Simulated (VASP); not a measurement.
# Si17N24 (a cell with a defect) in VASP: further runs, part 2 of 2

VASP 6.6.1. The steps go on from the part before.

## 3. Single point, PBE, collinear spin

Input file INCAR:

```
SYSTEM = Si17N24
  PREC = Accurate
  ENCUT = 520
  EDIFF = 1E-6
  ISMEAR = -1
  SIGMA = 0.01
  LREAL = Auto
  LASPH = .TRUE.
  NELM = 200
  ALGO = Normal
  ISIF = 2
  LWAVE = .FALSE.
  LCHARG = .FALSE.
  ISPIN = 2
  MAGMOM = 0 0 0 0 0 0 0 0 0 0 0 0 0 0 0 0 0 0.01 0.25 0 0.1 0 0.1 0.11 0 0 0 0 0 0 0.01 0 0 0.02 0 0 0 0 0.09 0 0
  LORBIT = 11
  NUPDOWN = 1.0
  GGA = PE
  NELECT = 191.0
  NBANDS = 124
  GGA_COMPAT = .FALSE.
```

Input file KPOINTS:

```
Automatic mesh
0
Gamma
  1 1 1
  0.25 0.25 0.25
```

Input file POSCAR:

```
Si17N24
1.0
    7.6633883300      0.0000000000      0.0000000000
   -3.8316941700      6.6366889800      0.0000000000
    0.0000000000      0.0000000000      8.7784169900
Si N
17 24
Direct
    0.2323708146      0.8309326612      0.2440768453
    0.4021467239      0.2300618780      0.4115525466
    0.8250180493      0.5926694563      0.0838917355
    0.1806111773      0.4024266211      0.2510526224
    0.5870382497      0.7606915302      0.2499847423
    0.7673156534      0.1709467971      0.0835987708
    0.2320989600      0.8251890891      0.5832158180
    0.8235827519      0.5906981816      0.4164890271
    0.1732422106      0.3997123437      0.5830051405
    0.5912995329      0.7659963814      0.5832464828
    0.7652992746      0.1734511965      0.4154993838
    0.2314392241      0.8306808841      0.9223186922
    0.4008581628      0.2297221751      0.7550847062
    0.8228822268      0.5902104360      0.7504136883
    0.1792795942      0.4030124965      0.9141863987
    0.5868045280      0.7607187230      0.9166347792
    0.7644276916      0.1731561631      0.7508936031
    0.3300616115      0.6660723983      0.2527566182
    0.6989957169      0.3430730176      0.0850295375
    0.9681817514      0.6772138253      0.2540027607
    0.2957664735      0.9609217493      0.0830562920
    0.6717648165      0.7029535665      0.0833279388
    0.3368746247      0.3153874286      0.2643581115
    0.0349310545      0.3213465645      0.0826449582
    0.7016900191      0.0244937109      0.2516023932
    0.3312872931      0.6628167470      0.5833854429
    0.6646460840      0.3311488687      0.4199963855
    0.9679726451      0.6696941169      0.5834830979
    0.3018256479      0.9674816894      0.4173619705
    0.6706477636      0.7005412459      0.4185403313
    0.3252606218      0.2909859102      0.5830063628
    0.0255130920      0.3324377034      0.4176651291
    0.6982068561      0.0274958983      0.5831636526
    0.3296455468      0.6665771341      0.9135346441
    0.6634719829      0.3306657160      0.7473360693
    0.9672917379      0.6757631318      0.9130445125
    0.3006076714      0.9673656084      0.7492273117
    0.6708900371      0.7010927820      0.7481968559
    0.3356931801      0.3169741875      0.9010148483
    0.0243451596      0.3329710320      0.7476667971
    0.7013888566      0.0247358326      0.9150873752
```

Potentials or basis: VASP PAW PBE potentials, release 64 (Si, N).

Run with:

```bash
$ cat potpaw_PBE.64/Si/POTCAR potpaw_PBE.64/N/POTCAR > POTCAR
$ mpirun -np 1 vasp_std > vasp.out
```

OUTCAR:

```text
SYSTEM = Si17N24
   PREC = Accurate
   ENCUT = 520
   EDIFF = 1E-6
   ISMEAR = -1
   LREAL = Auto
   LASPH = .TRUE.
   NELM = 200
   ISIF = 2
   ISPIN = 2
   LORBIT = 11
   NUPDOWN = 1.0
   GGA = PE
   NELECT = 191.0

 ion  position               nearest neighbor table
   1  0.232  0.831  0.244-  21 1.66  18 1.76  20 1.76  29 1.77  12 2.82   7 2.98   5 3.02   2 3.04
                             3 3.06   4 3.11   8 3.12
   2  0.402  0.230  0.412-  23 1.64  27 1.76  29 1.76  31 1.76   4 2.98  13 3.02  11 3.02   8 3.02
                             1 3.04   9 3.05   7 3.09
   3  0.825  0.593  0.084-  19 1.66  22 1.76  20 1.77  36 1.77   8 2.92  14 2.93   6 3.03   1 3.06
                            12 3.06   5 3.08  16 3.08
   4  0.181  0.402  0.251-  23 1.64  18 1.76  24 1.77  32 1.79   9 2.91   5 2.95  15 2.96   2 2.98
                             1 3.11  11 3.12   6 3.12
   5  0.587  0.761  0.250-  18 1.73  22 1.74  25 1.76  30 1.76  10 2.93  16 2.93   4 2.95   1 3.02
                             3 3.08   8 3.08   6 3.10  11 3.11
   6  0.767  0.171  0.084-  19 1.64  25 1.77  41 1.77  24 1.78  11 2.91  17 2.92   3 3.03   5 3.10
                            16 3.10   4 3.12  15 3.12
   7  0.232  0.825  0.583-  29 1.74  37 1.74  26 1.75  28 1.76  12 2.98   1 2.98  10 3.01   9 3.06
                             8 3.09  13 3.09   2 3.09  14 3.10
   8  0.824  0.591  0.416-  20 1.72  27 1.74  30 1.75  28 1.75   3 2.92  14 2.93  11 3.00   2 3.02
                             5 3.08  10 3.08   7 3.09   1 3.12
   9  0.173  0.400  0.583-  31 1.74  40 1.75  32 1.75  26 1.76  15 2.91   4 2.91  10 3.02  13 3.05
[... 27 lines left out ...]
  28  0.968  0.670  0.583-   8 1.75  14 1.75   7 1.76
[... 1622 lines left out ...]

 POSITION                                       TOTAL-FORCE (eV/Angst)
 -----------------------------------------------------------------------------------
     -1.40313      5.51464      2.14261        -0.028145     -0.013046     -0.069904
      2.20028      1.52685      3.61278        -0.081878      0.066184     -0.051678
      4.05151      3.93336      0.73644         0.015323      0.101769     -0.052723
     -0.15788      2.67078      2.20384         0.037562     -0.007432     -0.000092
      1.58396      5.04847      2.19447         0.032520     -0.116074      0.018489
      5.22522      1.13452      0.73386         0.173566     -0.020073     -0.051320
[... 33 lines left out ...]
     -1.08928      2.20983      6.56333        -0.098716     -0.106439      0.036782
      5.28024      0.16416      8.03302        -0.021909      0.109161      0.008650
 -----------------------------------------------------------------------------------
    total drift:                                0.009393     -0.002537     -0.002285

  FREE ENERGIE OF THE ION-ELECTRON SYSTEM (eV)
  ---------------------------------------------------
  free  energy   TOTEN  =      -308.6119428507 eV

  energy  without entropy=     -308.6119405327  energy(sigma->0) =     -308.61194169

 total charge

# of ion       s       p       d       tot
------------------------------------------
    1        0.684   0.995   0.000   1.679
    2        0.687   1.010   0.000   1.697
    3        0.681   0.987   0.000   1.668
    4        0.684   0.998   0.000   1.682
    5        0.678   0.971   0.000   1.650
    6        0.679   0.988   0.000   1.668
[... 33 lines left out ...]
   40        1.224   2.712   0.000   3.936
   41        1.222   2.714   0.000   3.936
--------------------------------------------------
tot         41.081  81.760   0.000 122.842

 magnetization (x)

# of ion       s       p       d       tot
------------------------------------------
    1       -0.000  -0.000   0.000  -0.000
    2       -0.000   0.001   0.000   0.000
    3       -0.000   0.001   0.000   0.001
    4       -0.000  -0.001   0.000  -0.001
    5       -0.000   0.000   0.000   0.000
    6       -0.002  -0.003   0.000  -0.004
[... 33 lines left out ...]
   40        0.000   0.002   0.000   0.002
   41       -0.000  -0.000   0.000  -0.001
--------------------------------------------------
tot          0.034   0.670   0.000   0.704
```

Run time: 42 min. Hardware: 1 thread of Oxide Virtual Turin-like, shared host; peak memory 0.95 GiB.

Results:

| Item | Value |
| --- | --- |
| Free energy | -308.6119 eV |
| Largest force | 0.182 eV/Å |
| Net moment | 1.00 μB per cell |
| Site moments | Si -0.00, +0.00 (each value once); N +0.01, +0.27, +0.08, +0.00, +0.10, -0.00, +0.09 (each value once) μB |
| Valence electrons inside the program's atomic spheres | Si 1.68, 1.70, 1.67, 1.65, 1.66, 1.69 (each value once); N 3.96, 3.88, 3.95, 3.94, 3.91, 3.90 (each value once) |

Forces on the atoms (eV/Å):
```
Si  -0.028 -0.013 -0.070
Si  -0.082  0.066 -0.052
Si   0.015  0.102 -0.053
Si   0.038 -0.007  0.000
Si   0.033 -0.116  0.018
Si   0.174 -0.020 -0.051
Si  -0.076 -0.092  0.023
Si  -0.020 -0.037  0.028
Si  -0.014  0.029 -0.017
Si   0.028 -0.085  0.016
Si   0.108  0.107  0.021
Si  -0.006 -0.025  0.061
Si  -0.054  0.111  0.017
Si  -0.006 -0.031 -0.026
Si  -0.013  0.073  0.009
Si  -0.008 -0.111 -0.006
Si   0.091  0.108 -0.011
N   -0.087 -0.021  0.019
N   -0.076  0.025 -0.034
N    0.033  0.006 -0.135
N    0.060 -0.003  0.042
N    0.000  0.003 -0.005
N   -0.047  0.050  0.098
N   -0.135 -0.084  0.073
N   -0.023  0.108  0.003
N   -0.018  0.000 -0.012
N    0.062  0.004 -0.012
N    0.082  0.101 -0.001
N    0.015 -0.090  0.020
N   -0.014  0.021 -0.006
N    0.068 -0.009  0.013
N   -0.138 -0.107 -0.010
N   -0.034  0.062  0.002
N   -0.051 -0.034 -0.030
N    0.064  0.014  0.019
N    0.038  0.033  0.149
N    0.022 -0.092 -0.032
N   -0.011  0.003 -0.016
N    0.130 -0.050 -0.099
N   -0.099 -0.106  0.037
N   -0.022  0.109  0.009
```

Caveat: the k points lie up to 0.47 Å⁻¹ apart; the cell carries a net charge on a neutralising background, which shifts energy and pressure; the total moment is fixed, so each spin has its own Fermi level and the state may be an excited one.

## 4. Single point, PBE, collinear spin

Input file INCAR:

```
SYSTEM = Si17N24
PREC = Accurate
ENCUT = 520
EDIFF = 1E-6
ISMEAR = -1
SIGMA = 0.01
LREAL = Auto
LASPH = .TRUE.
NELM = 200
ALGO = Normal
ISIF = 2
LWAVE = .FALSE.
LCHARG = .TRUE.
ISPIN = 2
MAGMOM = 0 0 0 0 0 0 0 0 0 0 0 0 0 0 0 0 0 0.01 0.01 0 0 0 0.09 0 0 0.01 0.04 0 0.03 0 0.3 0.01 0 0.01 0 0 0 0 0.2 0 0
LORBIT = 11
NUPDOWN = 1.0
GGA = PE
LELF = .TRUE.
LVHAR = .TRUE.
NBANDS = 124
NELECT = 191.0
GGA_COMPAT = .FALSE.
```

KPOINTS is that of step 3.

Input file POSCAR:

```
Si17N24
1.0
    7.6633883300      0.0000000000      0.0000000000
   -3.8316941700      6.6366889800      0.0000000000
    0.0000000000      0.0000000000      8.7784169900
Si N
17 24
Direct
    0.2308787276      0.8302933913      0.2560662136
    0.4005118271      0.2294579427      0.0888384547
    0.8224279185      0.5898133861      0.0841550362
    0.1789189153      0.4028737836      0.2478983400
    0.5865651575      0.7604710745      0.2504292064
    0.7641346649      0.1728649638      0.0846234578
    0.2318066895      0.8305599398      0.5779094347
    0.8243902244      0.5919121737      0.4176216514
    0.1801931727      0.4022409379      0.5847727450
    0.5868038331      0.7604799645      0.5836732301
    0.7671681492      0.1709652213      0.4172965358
    0.2316208665      0.8248230430      0.9170038299
    0.4017767843      0.2297742149      0.7453390523
    0.8230944127      0.5902976638      0.7502504162
    0.1728518038      0.3995171399      0.9167077628
    0.5909290858      0.7656994347      0.9169898182
    0.7649244540      0.1731492923      0.7492148080
    0.3293802830      0.6664083571      0.2472756765
    0.6630751898      0.3302566998      0.0810011647
    0.9668067819      0.6751125469      0.2468193300
    0.2999627229      0.9670870549      0.0830172457
    0.6704607133      0.7007101002      0.0819253632
    0.3354886954      0.3169285176      0.2348036101
    0.0240114041      0.3327950137      0.0813383553
    0.7013206400      0.0245357287      0.2487810732
    0.3297584786      0.6658624524      0.5864478762
    0.6979519652      0.3423863928      0.4188304115
    0.9677045082      0.6766624161      0.5877576795
    0.2951698794      0.9604133958      0.4168813129
    0.6714688642      0.7026655933      0.4170704131
    0.3362547048      0.3149059729      0.5980589673
    0.0345992643      0.3212909338      0.4163273406
    0.7015209596      0.0242953980      0.5853034785
    0.3309457468      0.6626326792      0.9171125055
    0.6641815554      0.3307349503      0.7538794304
    0.9675474848      0.6693149270      0.9172453313
    0.3012333391      0.9671800230      0.7511618561
    0.6701484557      0.7000897607      0.7522803949
    0.3249656584      0.2908261945      0.9167478612
    0.0250792753      0.3322700531      0.7513900294
    0.6979322437      0.0271740925      0.9168707763
```

Run with:

```bash
$ cat potpaw_PBE.64/Si/POTCAR potpaw_PBE.64/N/POTCAR > POTCAR
$ mpirun -np 1 vasp_std > vasp.out
```

Wall time 44 min (1 thread of Oxide Virtual Turin-like, shared host); peak memory 0.93 GiB.

It converged, with:

```
Free energy                                           : -308.6113 eV
Largest force                                         : 0.180 eV/Å
Net moment                                            : 1.00 μB per cell
Site moments                                          : Si -0.00, +0.00 (each value once); N +0.01, +0.00, +0.10, -0.00, +0.26, +0.08 (each value once) μB
Valence electrons inside the program's atomic spheres : Si 1.68, 1.70, 1.66, 1.69, 1.65, 1.67 (each value once); N 3.96, 3.94, 3.95, 3.91, 3.88 (each value once)
```

Forces in eV/Å, atoms in the order of the input:
```
Si   0.004 -0.022  0.069
Si  -0.066  0.117  0.027
Si  -0.002 -0.031 -0.028
Si   0.002  0.071  0.006
Si  -0.016 -0.107 -0.015
Si   0.093  0.105 -0.022
Si  -0.016 -0.018 -0.062
Si   0.009  0.119 -0.046
Si   0.044 -0.009 -0.003
Si   0.020 -0.113  0.026
Si   0.164 -0.054 -0.048
Si  -0.083 -0.077  0.019
Si  -0.101  0.066 -0.067
Si  -0.010 -0.038  0.031
Si  -0.002  0.027 -0.022
Si   0.031 -0.087  0.012
Si   0.107  0.098  0.023
N   -0.056 -0.028 -0.031
N    0.059  0.017  0.025
N    0.031  0.034  0.146
N    0.028 -0.099 -0.033
N   -0.008  0.005 -0.012
N    0.127 -0.058 -0.113
N   -0.094 -0.106  0.046
N   -0.029  0.106  0.022
N   -0.083 -0.018  0.025
N   -0.070  0.034 -0.034
N    0.023 -0.002 -0.137
N    0.055  0.008  0.022
N    0.008 -0.002 -0.004
N   -0.039  0.047  0.116
N   -0.126 -0.080  0.076
N   -0.025  0.106 -0.001
N   -0.018 -0.009 -0.011
N    0.060  0.012 -0.022
N    0.076  0.098 -0.003
N    0.022 -0.097  0.019
N   -0.014  0.027 -0.009
N    0.057 -0.006  0.017
N   -0.127 -0.102 -0.009
N   -0.037  0.066  0.006
```

Caveat: the k points lie up to 0.47 Å⁻¹ apart; the cell carries a net charge on a neutralising background, which shifts energy and pressure; the total moment is fixed, so each spin has its own Fermi level and the state may be an excited one.
